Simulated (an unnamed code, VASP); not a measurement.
**MgS: VASP beside the unnamed code**

File INCAR:

```
SYSTEM = MgS
PREC = Accurate
ENCUT = 600
EDIFF = 1E-6
ISMEAR = 0
SIGMA = 0.05
LREAL = .FALSE.
LASPH = .TRUE.
NELM = 120
ALGO = Normal
ISIF = 2
LWAVE = .FALSE.
LCHARG = .FALSE.
GGA = PE
NBANDS = 11
GGA_COMPAT = .FALSE.
```

Contents of KPOINTS:

```
regular mesh
0
G
  8 8 8
  0 0 0
```

POSCAR

```
MgS
1.0
    0.0000000000      2.6666912500      2.5366087500
    2.6666912500      0.0000000000      2.5366087500
    2.6666912500      2.6666912500      0.0000000000
Mg S
1 1
Direct
    0.0000000000      0.0000000000      0.0000000000
    0.5000000000      0.5000000000      0.5000000000
```

Input for the unnamed code:

```yaml
crystal:
  lattice:
    - [0.0, 2.66669125, 2.53660875]
    - [2.66669125, 0.0, 2.53660875]
    - [2.66669125, 2.66669125, 0.0]
  atoms:
    - { symbol: Mg, position: [0.0, 0.0, 0.0] }
    - { symbol: S, position: [0.5, 0.5, 0.5] }
basis:
  ecutwfc: 420
kpoints:
  mp_grid: { grid: [8, 8, 8] }
hamiltonian:
  xc: pbe
scf:
  occupations: { method: gaussian, width: 0.05 }
output:
  forces: true
  stress: true
  eigenvalues: true
```

Change from the starting cell: strain +0.025 along x and y, -0.025 along z, atoms carried along.

Alike in both runs: task single point; functional PBE; k mesh 8 × 8 × 8; occupations gaussian, width 0.05 eV; no spin polarisation.

|  | VASP | unnamed code |
| --- | --- | --- |
| version | VASP 6.6.1 | unnamed code |
| potentials or method | VASP PAW PBE potentials, release 64 (Mg, S) | scalar-relativistic, plane waves, PAW |
| plane-wave cutoff (eV) | 600 | 420 |
| valence electrons in the cell | 8 | 16 |

```csv
,VASP,unnamed code,unnamed code less VASP
gap on the k mesh at the Fermi level (eV),2.52,2.53,+0.016
least direct gap on the mesh (eV),3.45,3.46,+0.012
pressure (GPa),-0.5,-0.3,+0.27
"traceless stress, the component that is largest in VASP (GPa)",3.33,3.35,+0.020
```

With one functional, cell and mesh, what is left measures potentials, basis and numerics. VASP's potentials hold 8 valence electrons a cell and the unnamed code's 16, so a difference there can come from the potentials and not from the codes.

Cost of the runs:

|  | VASP | unnamed code |
| --- | --- | --- |
| wall time | not given | 1 s |
| run on | 1 core | 1 thread |
| processor | Intel Xeon 8259CL | virtual AMD Turin (Zen 5) |
| launch command | `mpirun -np 1 vasp_std > vasp.out` | `dft run input.yaml --threads 1 --pin off --max-ram 2560MiB --backend cpu --events-out ev --progress --plain --runs-dir out` |

Each run was timed once on a shared host, so it is rough. A time includes anything else that the run computed. The unnamed code was a development build. These times show the scale of the cost.
